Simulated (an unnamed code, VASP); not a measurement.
# ZnS: VASP beside the unnamed code

INCAR

```
SYSTEM = ZnS
  ALGO = Normal
  EDIFF = 1E-6
  ENCUT = 500
  GGA = PE
  GGA_COMPAT = .False.
  ISIF = 2
  ISMEAR = 0
  LASPH = .True.
  LCHARG = .True.
  LELF = .True.
  LREAL = .False.
  LVHAR = .True.
  LWAVE = .False.
  NBANDS = 16
  NELM = 120
  PREC = Accurate
  SIGMA = 0.02
```

KPOINTS

```
k-points
0
Gamma
  8 8 8
  0 0 0
```

File POSCAR:

```
ZnS
1.0
    0.0000000000      2.7211787028      2.7211787028
    2.7211787028      0.0000000000      2.7211787028
    2.7211787028      2.7211787028      0.0000000000
Zn S
1 1
Direct
    0.0000000000      0.0000000000      0.0000000000
    0.2500000000      0.2500000000      0.2500000000
```

Input for the unnamed code:

```yaml
crystal:
  lattice:
    - [0.0, 2.7211787028, 2.7211787028]
    - [2.7211787028, 0.0, 2.7211787028]
    - [2.7211787028, 2.7211787028, 0.0]
  atoms:
    - { symbol: Zn, position: [0.0, 0.0, 0.0] }
    - { symbol: S, position: [0.25, 0.25, 0.25] }
basis:
  ecutwfc: 420
  xc_grid: 2
kpoints:
  mp_grid: { grid: [8, 8, 8] }
  band_path: { path: [VBM, CBM], npoints: 2 }
hamiltonian:
  xc: pbe
scf:
  occupations: { method: gaussian, width: 0.02 }
output:
  forces: true
  stress: true
  eigenvalues: true
```

Alike in both runs: task single point; functional PBE; k mesh 8 × 8 × 8; occupations gaussian, width 0.02 eV; no spin polarisation.

|  | VASP | unnamed code |
| --- | --- | --- |
| version | VASP 6.6.1 | unnamed code |
| potentials or method | VASP PAW PBE potentials, release 64 (Zn, S) | scalar-relativistic, plane waves, PAW |
| plane-wave cutoff (eV) | 500 | 420 |
| valence electrons in the cell | 18 | 18 |

|  | VASP | unnamed code | unnamed code less VASP |
| --- | --- | --- | --- |
| gap on the k mesh at the Fermi level (eV) | 2.02 | 2.02 | -0.003 |
| least direct gap on the mesh (eV) | 2.02 | 2.02 | -0.003 |
| pressure (GPa) | 0.2 | 0.0 | -0.14 |

With one functional, cell and mesh, what is left measures potentials, basis and numerics.

Cost of the runs:

|  | VASP | unnamed code |
| --- | --- | --- |
| wall time | not given | 0.42 s |
| run on | 1 core | 8 threads |
| processor | Intel Xeon 8259CL | AMD EPYC 9R45 (Zen 5) |
| launch command | `mpirun -np 1 vasp_std > vasp.out` | `dft run input.yaml --threads 8 --pin off --max-ram 16384MiB --backend cpu --events-out ev --progress --plain --runs-dir out` |

Each time is that of a single run on a host shared with other jobs, which can slow it. A run may also have computed things that aren't shown. The unnamed code was a development build. These times show the scale of the cost.
